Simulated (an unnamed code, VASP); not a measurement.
Two plane-wave programs on AgCl

```
CELL_PARAMETERS angstrom
0.00000 2.74542 2.77315
2.77315 0.00000 2.77315
2.77315 2.74542 0.00000
ATOMIC_POSITIONS crystal
Ag 0.50000 0.50000 0.50000
Cl 0.00000 0.00000 0.00000
```

Change from the starting cell: strain -0.0100 x Voigt [0, 1, 0, 0, 0, 0], atoms carried along.

Alike in both runs: task single point; functional r2SCAN; k mesh 8 × 8 × 8; occupations gaussian, width 0.05 eV; no spin polarisation.

|  | VASP | unnamed code |
| --- | --- | --- |
| version | VASP 6.6.1 | unnamed code |
| potentials or method | VASP PAW PBE potentials, release 64 (Ag, Cl) | scalar-relativistic, plane waves, PAW |
| plane-wave cutoff (eV) | 520 | 500 |
| valence electrons in the cell | 18 | 26 |

```csv
,VASP,unnamed code,unnamed code less VASP
gap on the k mesh at the Fermi level (eV),1.39,1.44,+0.053
least direct gap on the mesh (eV),3.73,3.78,+0.045
pressure (GPa),0.4,0.5,+0.05
"traceless stress, the component that is largest in VASP (GPa)",0.21,0.22,+0.005
```

VASP's potentials were made for PBE, not for r2SCAN. With one functional, cell and mesh, what is left measures potentials, basis and numerics. VASP's potentials hold 18 valence electrons a cell and the unnamed code's 26, so a difference there can come from the potentials and not from the codes.

Time and hardware:

- unnamed code: 4.6 s of wall time on 1 thread of a virtual AMD Turin (Zen 5), started by `dft run input.yaml --threads 1 --pin off --max-ram 2560MiB --backend cpu --events-out ev --progress --plain --runs-dir out`.

Each time is that of a single run on a shared host, so it is rough. A run may also have computed things that aren't shown. The unnamed code was a development build. These times show the scale of the cost.
